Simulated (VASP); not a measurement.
# AlInAsP3 (P4mm) in VASP: a series of runs, part 2 of 2

VASP 6.6.1.

**4. Relaxation of cell and atoms, PBE**

This run uses another cell than the first one, of 20.05 Å³/atom.

The input, INCAR:

```
  PREC = Accurate
  ENCUT = 500
  EDIFF = 1E-7
  ISMEAR = 0
  SIGMA = 0.1
  LREAL = F
  LASPH = T
  NELM = 120
  ALGO = Normal
  ISIF = 3
  LWAVE = F
  LCHARG = F
  GGA = PE
  IBRION = 2
  NSW = 100
  EDIFFG = -0.01
  GGA_COMPAT = F
  NELMIN = 4
```

The input, KPOINTS:

```
regular mesh
0
Gamma
  12 12 4
```

The input, POSCAR:

```
AlInAsP3
1.0
    3.4493020387      0.0000000000      0.0000000000
    0.0000000000      3.4493020387      0.0000000000
    0.0000000000      0.0000000000     10.1089387750
Al In P As
1 1 3 1
Direct
    0.0000000000      0.0000000000      0.7780514979
    0.5000000000      0.5000000000      0.5949385095
    0.0000000000      0.0000000000      0.0176170374
    0.5000000000      0.5000000000      0.0415534492
    0.5000000000      0.5000000000      0.2631065372
    0.0000000000      0.0000000000      0.3337517588
```

Potentials or basis: VASP PAW PBE potentials, release 64 (Al, In_d, P, As).

The run is started by

```console
$ cat potpaw_PBE.64/Al/POTCAR potpaw_PBE.64/In_d/POTCAR potpaw_PBE.64/P/POTCAR potpaw_PBE.64/As/POTCAR > POTCAR
$ mpirun -np 1 vasp_std > vasp.out
```

OUTCAR:

```text
PREC = Accurate
   ENCUT = 500
   EDIFF = 1E-7
   ISMEAR = 0
   LREAL = F
   LASPH = T
   NELM = 120
   ISIF = 3
   GGA = PE
   IBRION = 2
   NSW = 100
   EDIFFG = -0.01
   NELMIN = 4

 ion  position               nearest neighbor table
   1  0.000  0.000  0.778-   3 2.42   2 3.06   2 3.06   2 3.06   2 3.06
   2  0.500  0.500  0.595-   1 3.06   1 3.06   1 3.06   1 3.06   5 3.35
   3  0.000  0.000  0.018-   1 2.42   4 2.45   4 2.45   4 2.45   4 2.45
   4  0.500  0.500  0.042-   5 2.24   3 2.45   3 2.45   3 2.45   3 2.45
   5  0.500  0.500  0.263-   4 2.24   6 2.54   6 2.54   6 2.54   6 2.54   2 3.35
   6  0.000  0.000  0.334-   5 2.54   5 2.54   5 2.54   5 2.54

  LATTYP: Found a simple tetragonal cell.
 ALAT       =     3.4493020387
 C/A-ratio  =     2.9307200882

  Lattice vectors:

 A1 = (   3.4493020387,   0.0000000000,   0.0000000000)
 A2 = (   0.0000000000,   3.4493020387,   0.0000000000)
 A3 = (   0.0000000000,   0.0000000000,  10.1089387750)

Analysis of symmetry for initial positions (statically):
=====================================================================
 Subroutine PRICEL returns:
 Original cell was already a primitive cell.

 Routine SETGRP: Setting up the symmetry group for a
 simple tetragonal supercell.

 Subroutine GETGRP returns: Found  8 space group operations
 (whereof  8 operations were pure point group operations)
 out of a pool of 16 trial point group operations.

The static configuration has the point symmetry C_4v.

Analysis of symmetry for dynamics (positions and initial velocities):
=====================================================================
 Subroutine PRICEL returns:
 Original cell was already a primitive cell.

 Routine SETGRP: Setting up the symmetry group for a
 simple tetragonal supercell.

 Subroutine GETGRP returns: Found  8 space group operations
 (whereof  8 operations were pure point group operations)
[... 151 lines left out ...]

 number of electron      36.0000000 magnetization

 Free energy of the ion-electron system (eV)
  ---------------------------------------------------
  ext. energy  EPLUGINS =         0.00000000
  ---------------------------------------------------
  free energy    TOTEN  =       -25.91418592 eV

  energy without entropy =      -25.89884381  energy(sigma->0) =      -25.90651487

------------------------ aborting loop because EDIFF is reached ----------------------------------------

  FORCE on cell =-STRESS in cart. coord.  units (eV):
  Direction    XX          YY          ZZ          XY          YZ          ZX
  --------------------------------------------------------------------------------------
  -------------------------------------------------------------------------------------
  Total       -0.0731083     -0.0731083      0.0078873      0.0000000      0.0000000     -0.0000000
  in kB       -0.9738883     -0.9738883      0.1050676      0.0000000      0.0000000     -0.0000000
  external PRESSURE =      -0.6142363 kB  Pullay stress =       0.0000000 kB
[... 101 lines left out ...]
  FREE ENERGIE OF THE ION-ELECTRON SYSTEM (eV)
  ---------------------------------------------------
  free  energy   TOTEN  =       -25.9274947894 eV

  energy  without entropy=      -25.9127089686  energy(sigma->0) =      -25.92010188

[... ionic steps 4 to 16 ...]

--------------------------------------- Ionic step       17  -------------------------------------------

 number of electron      35.9999997 magnetization

------------------------ aborting loop because EDIFF is reached ----------------------------------------
[... 75 lines left out ...]
--------------------------------------- Ionic step       19  -------------------------------------------

 number of electron      35.9999997 magnetization

 Free energy of the ion-electron system (eV)
  ---------------------------------------------------
  ext. energy  EPLUGINS =         0.00000000
  ---------------------------------------------------
  free energy    TOTEN  =       -25.94329987 eV

  energy without entropy =      -25.93163672  energy(sigma->0) =      -25.93746829

 E-fermi :   6.8516     XC(G=0): -10.1353

 val. band max:        6.8320461427   @ k =   0.1667   0.0000   0.5000
 cond. band min:       6.8574600987   @ k =   0.3333   0.1667   0.5000
 fundamental gap:      0.0254139559
 Fermi energy:         6.8516478681

 k-point     1 :       0.0000    0.0000    0.0000
  band No.  band energies     occupation
      1      -8.4950      2.00000
      2      -7.6073      2.00000
      3      -7.4867      2.00000
      4      -7.3684      2.00000
      5      -7.3684      2.00000
      6      -7.3344      2.00000
[... 589 lines left out ...]
     21       8.5014      0.00000
     22       8.9132      0.00000

 [... further k-points ...]

------------------------ aborting loop because EDIFF is reached ----------------------------------------

  FORCE on cell =-STRESS in cart. coord.  units (eV):
  Direction    XX          YY          ZZ          XY          YZ          ZX
  --------------------------------------------------------------------------------------
  -------------------------------------------------------------------------------------
  Total       -0.0080411     -0.0080411     -0.0263643      0.0000000      0.0000000      0.0000000
  in kB       -0.1077766     -0.1077766     -0.3533676      0.0000000      0.0000000      0.0000000
  external PRESSURE =      -0.1896403 kB  Pullay stress =       0.0000000 kB
[... 21 lines left out ...]
  FREE ENERGIE OF THE ION-ELECTRON SYSTEM (eV)
  ---------------------------------------------------
  free  energy   TOTEN  =       -25.9432998733 eV

  energy  without entropy=      -25.9316367161  energy(sigma->0) =      -25.93746829

 reached required accuracy - stopping structural energy minimisation
```

Wall time 29 min (1 thread of AMD EPYC 7R13 (Zen 3), shared host); peak memory 0.4 GiB.

What came out:

* Free energy: -25.9433 eV
* Relaxed volume: 19.92 Å³/atom
* Relaxed cell: a = 3.426 Å, b = 3.426 Å, c = 10.187 Å, α = 90.00°, β = 90.00°, γ = 90.00°
* Space group after relaxing (to 0.1 Å): P4mm (No. 99)
* Energy gained by relaxing: 4.9 meV/atom
* Ionic steps: 19
* Pressure after relaxing: 0.0 GPa
* Largest force after relaxing: 0.010 eV/Å
* Band gap on the k mesh: zero (bands 18 and 19 overlap by 2.36 eV)

Forces on the atoms (eV/Å):
```
Al   0.000  0.000 -0.007
In   0.000  0.000  0.002
P    0.000  0.000 -0.007
P    0.000  0.000  0.010
P    0.000  0.000  0.004
As   0.000  0.000 -0.001
```

The path:
```csv
step,energy change (eV),largest force (eV/Å),pressure (GPa),volume (Å³)
1,0.0000,0.2247,-0.06,120.27
2,-0.0059,0.1752,0.04,120.14
3,-0.0133,0.2624,0.34,119.79
4,-0.0166,0.2197,0.24,119.91
5,-0.0232,0.1368,-0.05,120.27
6,-0.0213,0.2007,-0.55,120.98
7,-0.0250,0.0985,-0.27,120.55
8,-0.0261,0.0991,-0.15,120.28
9,-0.0273,0.0989,0.13,119.64
10,-0.0274,0.0987,0.18,119.54
11,-0.0282,0.0665,0.08,119.63
12,-0.0287,0.0564,-0.08,119.78
13,-0.0287,0.0525,-0.06,119.76
14,-0.0289,0.0274,-0.02,119.65
15,-0.0290,0.0170,0.01,119.56
16,-0.0290,0.0131,-0.01,119.58
17,-0.0291,0.0181,-0.06,119.63
18,-0.0291,0.0161,-0.05,119.61
19,-0.0291,0.0100,-0.02,119.54
```

Final structure:
```
CELL_PARAMETERS angstrom
3.42555 0.00000 0.00000
0.00000 3.42555 0.00000
0.00000 0.00000 10.18682
ATOMIC_POSITIONS crystal
Al 0.00000 0.00000 0.77124
In 0.50000 0.50000 0.59660
P 0.00000 0.00000 0.00903
P 0.50000 0.50000 0.04399
P 0.50000 0.50000 0.26515
As 0.00000 0.00000 0.34301
```

Levels at points of the mesh, in eV from the Fermi level:
| k point | band 15 | band 16 | band 17 | band 18 | band 19 | band 20 | band 21 | band 22 |
| --- | --- | --- | --- | --- | --- | --- | --- | --- |
| (0.00, 0.00, 0.00) | -2.67 | -2.67 | -1.35 | 0.54 | 2.22 | 3.11 | 3.11 | 3.53 |
| (0.50, 0.00, 0.00) | -1.61 | -1.60 | -0.97 | 0.22 | 0.32 | 1.11 | 1.35 | 1.97 |
| (0.50, 0.50, 0.00) | -3.42 | -1.88 | -1.88 | -1.87 | -0.69 | -0.26 | 1.38 | 1.48 |
| (0.00, 0.00, 0.50) | -2.68 | -2.68 | -1.84 | 0.39 | 2.23 | 3.54 | 3.54 | 3.78 |
| (0.50, 0.00, 0.50) | -1.54 | -0.97 | -0.34 | 0.22 | 0.32 | 0.51 | 0.70 | 1.38 |
| (0.50, 0.50, 0.50) | -3.35 | -2.15 | -1.72 | -1.72 | -1.31 | 0.44 | 0.44 | 0.52 |

Caveat: spin-orbit coupling is left out, which moves the levels of the heavy elements.

**5. Overview**

```tsv
task	cell	k mesh	gap on the mesh (eV)	pressure (GPa)	relaxed volume (Å³/atom)	largest force (eV/Å)
relaxation of cell and atoms	relaxed from a = 5.139, b = 5.139, c = 5.660 Å, 6 atoms, atomic positions A	4 × 4 × 4	none	0.0	19.15	0.04
single point	a = 3.426, b = 3.426, c = 10.180 Å, 6 atoms, atomic positions B	12 × 12 × 4	none	0.0	-	0.04
relaxation of cell and atoms	relaxed from a = 3.449, b = 3.449, c = 10.109 Å, 6 atoms, atomic positions C	12 × 12 × 4	none	0.0	19.92	0.01
```

Alike in all rows: level PBE; potentials or basis VASP PAW PBE potentials, release 64 (Al, In_d, P, As); no spin polarisation; cutoff (eV) 500; smearing gaussian 0.1 eV.

Caveats: spin-orbit coupling is left out, which moves the levels of the heavy elements; the volume moved by over 15 % at a fixed basis, so the end points are rough (at least some runs).

Total energies depend on the potentials used, so only differences within one code and one set of settings carry meaning.

The gap in the log of VASP goes by the Fermi energy; the results here count the filled bands.